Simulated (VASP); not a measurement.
The system is ZnCu.

```
Zn Cu
1.0
     2.94500    0.00000    0.00000
     0.00000    2.94500    0.00000
     0.00000    0.00000    2.94500
Zn Cu
1 1
Direct
  0.50000 0.50000 0.50000
  0.00000 0.00000 0.00000
```

- Program: VASP 6.6.1
- Task: relaxation of cell and atoms
- Functional: PBEsol
- Potentials or basis: VASP PAW PBE potentials, release 64 (Zn, Cu)
- Cutoff: 600 eV
- k mesh: 12 × 12 × 12
- Occupations: fermi-dirac, width 0.1 eV
- Spin: no spin polarisation

At the start: pressure -3.9 GPa; volume 12.77 Å³/atom.

Problem. How do energy, volume and symmetry change on relaxing?

Solution. Over 3 steps the energy falls by 5.0 meV/atom and the volume is 12.37 Å³/atom (-3.1 %); space group Pm-3m (No. 221, to 0.1 Å) before and after.

The path:
| step | energy change (eV) | largest force (eV/Å) | pressure (GPa) | volume (Å³) |
| --- | --- | --- | --- | --- |
| 1 | 0.0000 | 0.0000 | -3.88 | 25.54 |
| 2 | -0.0080 | 0.0000 | 1.91 | 24.42 |
| 3 | -0.0099 | 0.0000 | 0.02 | 24.75 |

Final structure:
```cif
data_structure
_symmetry_space_group_name_H-M 'P 1'
_symmetry_Int_Tables_number 1
_cell_length_a 2.9142
_cell_length_b 2.9142
_cell_length_c 2.9142
_cell_angle_alpha 90.000
_cell_angle_beta 90.000
_cell_angle_gamma 90.000
_cell_volume 24.75
loop_
_atom_site_label
_atom_site_type_symbol
_atom_site_fract_x
_atom_site_fract_y
_atom_site_fract_z
_atom_site_occupancy
Zn1 Zn 0.50000 0.50000 0.50000 1
Cu1 Cu 0.00000 0.00000 0.00000 1
```

Caveat: the PAW data sets were made with another functional, which shifts forces and pressure a little.

Time and hardware: the PBEsol cell relaxation behind this (2 atoms in its input) took 87 s of wall time on one MPI rank of Intel Xeon (Emerald Rapids). The command was `mpirun -np 1 vasp_std > vasp.out`. The host was shared with other jobs.
